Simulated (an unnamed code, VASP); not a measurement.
# LaSb12Os4 in VASP and in the unnamed code

```xyz
17
Lattice="-4.6243 4.6243 4.6243 4.6243 -4.6243 4.6243 4.6243 4.6243 -4.6243" Properties=species:S:1:pos:R:3 pbc="T T T"
La    0.0000    0.0000    0.0000
Sb    1.4529    3.1480    0.0000
Sb    3.1714    1.4764    4.6243
Sb    1.4529    6.1007    0.0000
Sb    3.1714   -1.4764    4.6243
Sb    4.6243    3.1714   -1.4764
Sb    0.0000    1.4529    6.1007
Sb    4.6243    3.1714    1.4764
Sb    0.0000    1.4529    3.1480
Sb    1.4764    4.6243    3.1714
Sb    3.1480    0.0000    1.4529
Sb   -1.4764    4.6243    3.1714
Sb    6.1007    0.0000    1.4529
Os    2.3122    2.3122   -2.3122
Os    2.3122    2.3122    2.3122
Os    2.3122   -2.3122    2.3122
Os   -2.3122    2.3122    2.3122
```

Alike in both runs: functional LDA; k mesh 6 × 6 × 6; occupations gaussian, width 0.1 eV; no spin polarisation.

The unnamed code relaxed the structure, and its values are those at the end. VASP's run is a single point on that final structure, the one shown.

```csv
,VASP,unnamed code
version,VASP 6.6.1,unnamed code
potentials or method,"VASP PAW LDA potentials, release 64 (La, Sb, Os)","scalar-relativistic, plane waves, PAW"
plane-wave cutoff (eV),520,420
valence electrons in the cell,103,255
```

VASP gave:

| Property | Result |
| --- | --- |
| gap on the k mesh at the Fermi level (eV) | none |
| pressure (GPa) | 0.2 |
| rms of the force components (eV/Å) | 0.019 |

What did the unnamed code give for the same quantities?

gap on the k mesh at the Fermi level (eV): none; pressure (GPa): 0.0; rms of the force components (eV/Å): 0.000.

LDA's correlation is that of Perdew and Zunger in VASP and of Perdew and Wang (1992) in the unnamed code. A gap of «none» marks a metal or a gap that the smearing closes. VASP's potentials hold 103 valence electrons a cell and the unnamed code's 255, so a difference there can come from the potentials and not from the codes.

Neither program's run includes spin-orbit coupling.

Run times:

|  | VASP | unnamed code |
| --- | --- | --- |
| wall time | not given | 52 s |
| run on | 1 core | 8 threads |
| processor | Intel Xeon Platinum 8375C (Ice Lake) | Intel Xeon Platinum 8488C (Sapphire Rapids) |
| launch command | `mpirun -np 1 vasp_std > vasp.out` | `dft run input.yaml --threads 8 --pin off --max-ram 22528MiB --backend cpu --events-out ev --progress --plain --runs-dir out` |

Each run was timed once on a host shared with other jobs, which can slow it. The unnamed code's time covers its whole relaxation, of 6 steps. The unnamed code was a development build.
